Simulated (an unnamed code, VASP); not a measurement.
## Sr in VASP and in the unnamed code

```
CELL_PARAMETERS angstrom
4.38963 0.00000 0.00000
-2.19481 3.55283 0.00000
0.00000 0.00000 6.71543
ATOMIC_POSITIONS crystal
Sr 0.16270 0.66667 0.25000
Sr 0.83730 0.33333 0.75000
```

Change from the starting cell: mode 4 frozen in at -0.700 Å, normal strain along x +0.0700.

Alike in both runs: task single point; functional LDA; k mesh 12 × 12 × 8; occupations gaussian, width 0.15 eV; no spin polarisation.

|  | VASP | unnamed code |
| --- | --- | --- |
| version | VASP 6.6.1 | unnamed code |
| potentials or method | VASP PAW LDA potentials, release 64 (Sr_sv) | scalar-relativistic, plane waves, PAW |
| plane-wave cutoff (eV) | 520 | 420 |
| valence electrons in the cell | 20 | 20 |

VASP gave:

* gap on the k mesh at the Fermi level (eV): none
* pressure (GPa): -0.6
* traceless stress, the component that is largest in VASP (GPa): 2.52
* rms of the force components (eV/Å): 0.270

Problem. Estimate the unnamed code's values.

Solution. gap on the k mesh at the Fermi level (eV): none; pressure (GPa): -0.5; traceless stress, the component that is largest in VASP (GPa): 2.51; rms of the force components (eV/Å): 0.269.

LDA's correlation is that of Perdew and Zunger in VASP and of Perdew and Wang (1992) in the unnamed code. Atom by atom the forces differ by 0.000 eV/Å (rms over components). A gap of «none» marks a metal or a gap that the smearing closes.

Cost of the runs:

|  | VASP | unnamed code |
| --- | --- | --- |
| wall time | not given | 21 s |
| run on | 1 core | 1 thread |
| processor | AMD EPYC 9R45 (Zen 5) | Arm Neoverse V2 |
| launch command | `mpirun -np 1 vasp_std > vasp.out` | `dft run input.yaml --threads 1 --pin off --max-ram 2048MiB --backend cpu --events-out ev --progress --plain --runs-dir out` |

Each run was timed once on a host shared with other jobs, which can slow it. A time includes anything else that the run computed. The unnamed code was a development build. These times show the scale of the cost.
